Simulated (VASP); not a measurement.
Input of a VASP 6.6.1 run:

Contents of INCAR:

```
PREC = Accurate ; ENCUT = 500
EDIFF = 1E-6 ; ISMEAR = 1
SIGMA = 0.1 ; LREAL = F
LASPH = T ; NELM = 120
ALGO = Normal ; ISIF = 2
LWAVE = F ; LCHARG = T
GGA = PS ; LELF = T
LVHAR = T ; NBANDS = 11
GGA_COMPAT = F
```

KPOINTS

```
regular mesh
0
Gamma
  3 5 3
```

File POSCAR:

```
Hf
1.0
    6.3399190000      0.0000000000      0.0000000000
    0.0000000000      3.6774530000      0.0000000000
   -0.0068280000      0.0000000000      6.3575930000
Hf
1
Direct
    0.0000000000      0.5000000000      0.5000000000
```

Potentials or basis: VASP PAW PBE potentials, release 64 (Hf_pv).

The run is started by

```console
$ cat potpaw_PBE.64/Hf_pv/POTCAR > POTCAR
$ mpirun -np 1 vasp_std > vasp.out
```

Question: What does it give for the band gap on the k mesh?

Answer: Zero (bands 5 and 6 overlap by 0.32 eV).

Question: Estimate the pressure.

Answer: -2.3 GPa.

Stress tensor (GPa, compression positive):
```
-0.22  0.00  0.00
 0.00 -6.50  0.00
 0.00  0.00 -0.21
```

Caveat: the stress differs along the axes, from -7 to -0 GPa; the PAW data sets were made with another functional, which shifts forces and pressure a little; spin-orbit coupling is left out, which moves the levels of the heavy elements.

The PBEsol single point behind this took 45 s of wall time on one MPI rank of Intel Xeon 8259CL. The host was shared with other jobs, which can slow a run.
